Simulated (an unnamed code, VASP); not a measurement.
## One calculation of CdBiO4, two programs

```
Cd Bi O
1.0
     0.00000    3.35747    3.35747
     3.35747    0.00000    3.35747
     3.35747    3.35747    0.00000
Cd Bi O
1 1 4
Direct
  0.75000 0.75000 0.75000
  0.00000 0.00000 0.00000
  0.37602 0.87194 0.37602
  0.37602 0.37602 0.87194
  0.87194 0.37602 0.37602
  0.37602 0.37602 0.37602
```

Change from the starting cell: species swapped into the GdInNi4 type (F-43m, No. 216).

Alike in both runs: functional PBE; k mesh 10 × 10 × 10; occupations gaussian, width 0.1 eV; no spin polarisation.

The unnamed code relaxed the structure, and its values are those at the end. VASP's run is a single point on that final structure, the one shown.

|  | VASP | unnamed code |
| --- | --- | --- |
| version | VASP 6.6.1 | unnamed code |
| potentials or method | VASP PAW PBE potentials, release 64 (Cd, Bi_d, O) | scalar-relativistic, plane waves, PAW |
| plane-wave cutoff (eV) | 520 | 420 |
| valence electrons in the cell | 51 | 59 |

```csv
,VASP,unnamed code,unnamed code less VASP
gap on the k mesh at the Fermi level (eV),none,none,-
pressure (GPa),0.2,0.0,-0.19
rms of the force components (eV/Å),0.004,0.005,+0.0010
```

A gap of «none» marks a metal or a gap that the smearing closes. The functional is the same, so the differences come from potentials, cutoffs and numerics. VASP's potentials hold 51 valence electrons a cell and the unnamed code's 59, so a difference there can come from the potentials and not from the codes.

Neither program's run includes spin-orbit coupling.

How long it took:

- unnamed code: 44 s of wall time on 1 thread of an Arm Neoverse V2, started by `dft run input.yaml --threads 1 --pin off --max-ram 2560MiB --backend cpu --events-out ev --progress --plain --runs-dir out`.

Each time is that of a single run on a host shared with other jobs, which can slow it. The unnamed code's time covers its whole relaxation, of 3 steps. The unnamed code was a development build. These times show the scale of the cost.
